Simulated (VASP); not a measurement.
**Rh: single point with LDA**

The system is Rh.

```
Rh
1.0
     0.00000    1.91384    1.91384
     1.91384    0.00000    1.91384
     1.91384    1.91384    0.00000
Rh
1
Direct
  0.00000 0.00000 0.00000
```

| Quantity | Value |
| --- | --- |
| Program | VASP 6.6.1 |
| Task | single point |
| Functional | LDA |
| Potentials or basis | VASP PAW LDA potentials, release 64 (Rh_pv) |
| Cutoff | 520 eV |
| k mesh | 22 × 22 × 22 |
| Occupations | gaussian, width 0.15 eV |
| Spin | collinear spin |
| Starting moments | [0.125] μB |
| Fixed moment | 0.125 μB |

| Quantity | Value |
| --- | --- |
| Pressure | -15.1 GPa |
| Net moment | 0.12 μB per cell |
| Site moments | Rh +0.12 μB |
| Valence electrons inside the program's atomic spheres | Rh 13.75 |

It took 44 s on 1 thread of Intel(R) Xeon(R) 6975P-C (Granite Rapids), on a shared host, peak memory 0.22 GiB.

Caveat: the cell stands under tension; the total moment is fixed, so each spin has its own Fermi level and the state may be an excited one.
